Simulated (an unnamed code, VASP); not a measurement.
## One calculation of HfSi2B2, two programs

The input INCAR:

```
PREC     = Accurate       # precision mode
ENCUT    = 520            # plane-wave cutoff, eV
EDIFF    = 1E-6           # SCF threshold, eV
ISMEAR   = 0              # smearing method
SIGMA    = 0.1            # smearing width, eV
LREAL    = F              # projectors in reciprocal space
LASPH    = T              # aspherical terms in the spheres
NELM     = 100            # most SCF steps
ALGO     = Normal         # electronic algorithm
ISIF     = 2              # what is computed and relaxed
LWAVE    = F              # write WAVECAR
LCHARG   = T              # write CHGCAR
GGA      = PE             # functional
LELF     = T              # ELF
LVHAR    = T            
NBANDS   = 20             # bands
```

KPOINTS

```
Automatic mesh
0
Gamma
  6 6 6
```

File POSCAR:

```
HfSi2B2
1.0
   -1.8012024300      1.8012024300      4.6228816600
    1.8012024300     -1.8012024300      4.6228816600
    1.8012024300      1.8012024300     -4.6228816600
Hf Si B
1 2 2
Direct
    0.0000000000      0.0000000000      0.0000000000
    0.6308742800      0.6308742800      0.0000000000
    0.3691257200      0.3691257200      0.0000000000
    0.7500000000      0.2500000000      0.5000000000
    0.2500000000      0.7500000000      0.5000000000
```

Input for the unnamed code:

```yaml
crystal:
  lattice:
    - [-1.80120243, 1.80120243, 4.62288166]
    - [1.80120243, -1.80120243, 4.62288166]
    - [1.80120243, 1.80120243, -4.62288166]
  atoms:
    - { symbol: Hf, position: [0.0, 0.0, 0.0] }
    - { symbol: Si, position: [0.63087428, 0.63087428, 0.0] }
    - { symbol: Si, position: [0.36912572, 0.36912572, 0.0] }
    - { symbol: B, position: [0.75, 0.25, 0.5] }
    - { symbol: B, position: [0.25, 0.75, 0.5] }
basis:
  ecutwfc: 420
kpoints:
  mp_grid: { grid: [6, 6, 6] }
hamiltonian:
  xc: pbe
scf:
  occupations: { method: gaussian, width: 0.1 }
  lower_state_search: "off"
output:
  forces: true
  stress: true
  eigenvalues: true
```

Change from the starting cell: species swapped into the SmCo2Ge2 type (I4/mmm, No. 139).

Alike in both runs: task single point; functional PBE; k mesh 6 × 6 × 6; occupations gaussian, width 0.1 eV; no spin polarisation.

|  | VASP | unnamed code |
| --- | --- | --- |
| version | VASP 6.6.1 | unnamed code |
| potentials or method | VASP PAW PBE potentials, release 64 (Hf_pv, Si, B) | scalar-relativistic, plane waves, PAW |
| plane-wave cutoff (eV) | 520 | 420 |
| valence electrons in the cell | 24 | 40 |

The unnamed code gave:

```
gap on the k mesh at the Fermi level (eV)                     : none
pressure (GPa)                                                : 3.0
traceless stress, the component that is largest in VASP (GPa) : -10.75
rms of the force components (eV/Å)                            : 0.104
```

Question: What did VASP give for the same quantities?

Answer: gap on the k mesh at the Fermi level (eV): none; pressure (GPa): 2.4; traceless stress, the component that is largest in VASP (GPa): -10.87; rms of the force components (eV/Å): 0.109.

Atom by atom the forces differ by 0.006 eV/Å (rms over components). A gap of «none» marks a metal or a gap that the smearing closes. VASP's potentials hold 24 valence electrons a cell and the unnamed code's 40, so a difference there can come from the potentials and not from the codes.

The k mesh is coarse, so the values compare programs but aren't converged. Neither program's run includes spin-orbit coupling.

Run times:

- unnamed code: 1.7 s of wall time on 1 thread of an Intel Xeon Platinum 8488C (Sapphire Rapids), started by `dft run input.yaml --threads 1 --pin off --max-ram 2560MiB --backend cpu --events-out ev --progress --plain --runs-dir out`.

Each time is that of a single run on a shared host, so it is rough. A run may also have computed things that aren't shown. The unnamed code was a development build. These times show the scale of the cost.
